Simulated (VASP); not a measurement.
# MgAs2C: single point with PBEsol

The system is MgAs2C.

```
CELL_PARAMETERS angstrom
5.96914 -0.00099 -0.01472
0.00226 3.02452 0.29696
-0.01144 0.77512 8.20664
ATOMIC_POSITIONS crystal
Mg 0.00273 0.23541 0.02412
Mg 0.50305 0.76077 0.96549
As 0.00215 0.58804 0.34067
As 0.22759 0.91431 0.66286
As 0.50225 0.57948 0.35173
As 0.77987 0.91420 0.66300
C 0.24676 0.49602 0.50359
C 0.75934 0.49604 0.50364
```

```yaml
Program: VASP 6.6.1
Task: single point
Functional: PBEsol
Potentials_or_basis: VASP PAW PBE potentials, release 64 (Mg, As, C)
Cutoff: 520 eV
k_mesh: 4 × 6 × 2
Occupations: fermi-dirac, width 0.05 eV
Spin: no spin polarisation
```

| Property | Result |
| --- | --- |
| Pressure | 0.5 GPa |
| Largest force | 0.143 eV/Å |
| Band gap on the k mesh | zero (bands 16 and 17 overlap by 1.40 eV) |

Forces in eV/Å, atoms in the order of the input:
```
Mg   0.000  0.001  0.002
Mg  -0.001  0.000 -0.001
As   0.001  0.016 -0.142
As   0.014 -0.017  0.119
As   0.001  0.012 -0.130
As  -0.012 -0.015  0.117
C    0.003  0.003  0.018
C   -0.007  0.001  0.017
```

Stress tensor (GPa, compression positive):
```
 0.49  0.00  0.01
 0.00  0.42 -0.03
 0.01 -0.03  0.63
```

Levels at points of the mesh, in eV from the Fermi level:
| k point | band 14 | band 15 | band 16 | band 17 | band 18 | band 19 |
| --- | --- | --- | --- | --- | --- | --- |
| (0.00, 0.00, 0.00) | -2.57 | 0.10 | 0.84 | 1.27 | 1.81 | 2.23 |
| (0.50, 0.00, 0.00) | -2.11 | -2.06 | -0.53 | 1.58 | 1.81 | 2.63 |
| (0.00, 0.50, 0.00) | -2.83 | -2.54 | -0.96 | 0.09 | 0.85 | 1.84 |
| (0.50, 0.50, 0.00) | -2.86 | -1.61 | -0.42 | -0.22 | 0.44 | 0.62 |
| (0.00, 0.00, 0.50) | -1.06 | -0.98 | -0.26 | 0.68 | 2.25 | 2.79 |
| (0.50, 0.00, 0.50) | -1.90 | -0.33 | -0.05 | 1.62 | 2.24 | 2.65 |
| (0.00, 0.50, 0.50) | -2.82 | -2.54 | -0.90 | 0.16 | 0.82 | 1.78 |
| (0.50, 0.50, 0.50) | -2.88 | -1.63 | -0.40 | -0.19 | 0.44 | 0.68 |

Run time: 92 s on 1 thread of Intel(R) Xeon(R) Platinum 8488C (Sapphire Rapids) (shared host), peak memory 0.3 GiB.

Caveat: the k points lie up to 0.39 Å⁻¹ apart, too coarse for converged energies and pressures of a metal; the PAW data sets were made with another functional, which shifts forces and pressure a little.
